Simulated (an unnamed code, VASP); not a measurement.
**Two plane-wave programs on BeH2**

The input POSCAR:

```
BeH2
1.0
   -2.0800000000      4.5410000000      3.8535000000
    2.0800000000     -4.5410000000      3.8535000000
    2.0800000000      4.5410000000     -3.8535000000
Be H
6 12
Direct
    0.1674014373      0.1198895040      0.2872909412
    0.8325985627      0.8801104960      0.7127090588
    0.6674014373      0.3801104960      0.0475119333
    0.3325985627      0.6198895040      0.9524880667
    0.7500000000      0.7500000000      0.0000000000
    0.2500000000      0.2500000000      0.0000000000
    0.3083358958      0.2783042793      0.5866401751
    0.6916641042      0.7216957207      0.4133598249
    0.8083358958      0.2216957207      0.0300316165
    0.1916641042      0.7783042793      0.9699683835
    0.9364252513      0.0704724469      0.3098366852
    0.7606357618      0.6265885662      0.6901633148
    0.7393642382      0.4295275531      0.8659528044
    0.5635747487      0.8734114338      0.1340471956
    0.0635747487      0.9295275531      0.6901633148
    0.2393642382      0.3734114338      0.3098366852
    0.2606357618      0.5704724469      0.1340471956
    0.4364252513      0.1265885662      0.8659528044
```

File INCAR.step1:

```
PREC = Accurate ; ENCUT = 520
ISMEAR = -1 ; SIGMA = 0.02
LREAL = Auto ; LASPH = True
NELM = 100 ; NBANDS = 27
GGA = PE ; ALGO = Normal
EDIFF = 1E-4 ; LWAVE = True
LCHARG = False
```

INCAR.step2

```
PREC = Accurate ; ENCUT = 520
EDIFF = 1E-8 ; ISMEAR = -1
SIGMA = 0.02 ; LREAL = Auto
LASPH = True ; NELM = 100
ALGO = Normal ; ISIF = 2
LWAVE = False ; LCHARG = False
METAGGA = R2SCAN ; LMIXTAU = True
LEFG = True ; NBANDS = 27
ISTART = 1
```

The input KPOINTS:

```
Automatic mesh
0
Gamma
  8 8 8
```

Input for the unnamed code:

```yaml
crystal:
  lattice:
    - [-2.08, 4.541, 3.8535]
    - [2.08, -4.541, 3.8535]
    - [2.08, 4.541, -3.8535]
  atoms:
    - { symbol: Be, position: [0.1674014373, 0.119889504, 0.2872909412] }
    - { symbol: Be, position: [0.8325985627, 0.880110496, 0.7127090588] }
    - { symbol: Be, position: [0.6674014373, 0.380110496, 0.0475119333] }
    - { symbol: Be, position: [0.3325985627, 0.619889504, 0.9524880667] }
    - { symbol: Be, position: [0.75, 0.75, 0.0] }
    - { symbol: Be, position: [0.25, 0.25, 0.0] }
    - { symbol: H, position: [0.3083358958, 0.2783042793, 0.5866401751] }
    - { symbol: H, position: [0.6916641042, 0.7216957207, 0.4133598249] }
    - { symbol: H, position: [0.8083358958, 0.2216957207, 0.0300316165] }
    - { symbol: H, position: [0.1916641042, 0.7783042793, 0.9699683835] }
    - { symbol: H, position: [0.9364252513, 0.0704724469, 0.3098366852] }
    - { symbol: H, position: [0.7606357618, 0.6265885662, 0.6901633148] }
    - { symbol: H, position: [0.7393642382, 0.4295275531, 0.8659528044] }
    - { symbol: H, position: [0.5635747487, 0.8734114338, 0.1340471956] }
    - { symbol: H, position: [0.0635747487, 0.9295275531, 0.6901633148] }
    - { symbol: H, position: [0.2393642382, 0.3734114338, 0.3098366852] }
    - { symbol: H, position: [0.2606357618, 0.5704724469, 0.1340471956] }
    - { symbol: H, position: [0.4364252513, 0.1265885662, 0.8659528044] }
kpoints:
  mp_grid: { grid: [8, 8, 8] }
scf:
  occupations: { method: fermi_dirac, width: 0.02 }
hamiltonian:
  xc: r2scan
  pseudopotentials: { kind: paw }
output:
  forces: true
  stress: true
  populations: true
  efg:
    quadrupole_moments_barn: { Be: 0.05288, H: 0.00285783 }
    contact_densities: true
  write_density: true
  write_potential: true
  elf: true
  volumetric_format: npy
```

Alike in both runs: task electric field gradients; functional r2SCAN; k mesh 8 × 8 × 8; occupations fermi-dirac, width 0.02 eV; no spin polarisation.

|  | VASP | unnamed code |
| --- | --- | --- |
| version | VASP 6.6.1 | unnamed code |
| potentials or method | VASP PAW PBE potentials, release 64 (Be, H) | plane-wave PAW, scalar-relativistic |
| plane-wave cutoff (eV) | 520 | 500 |
| valence electrons in the cell | 24 | 24 |

|  | VASP | unnamed code | unnamed code less VASP |
| --- | --- | --- | --- |
| gap on the k mesh at the Fermi level (eV) | 6.08 | 6.07 | -0.006 |
| pressure (GPa) | -1.3 | -1.4 | -0.11 |
| traceless stress, the component that is largest in VASP (GPa) | -0.12 | -0.12 | -0.003 |
| rms of the force components (eV/Å) | 0.023 | 0.029 | +0.0054 |
| size of Vzz on the site where it differs most (V/Å²) | 0.7 | 0.4 | -0.21 |

VASP's potentials were made for PBE, not for r2SCAN. Atom by atom the forces differ by 0.007 eV/Å (rms over components).

Cost of the runs:

- unnamed code: 111 s of wall time on 1 thread of an Arm Neoverse N1, started by `dft run input.yaml --threads 1 --pin off --max-ram 2560MiB --backend cpu --events-out ev --progress --plain --runs-dir out`.

Each run was timed once on a shared host, so it is rough. A run may also have computed things that aren't shown. The unnamed code was a development build.
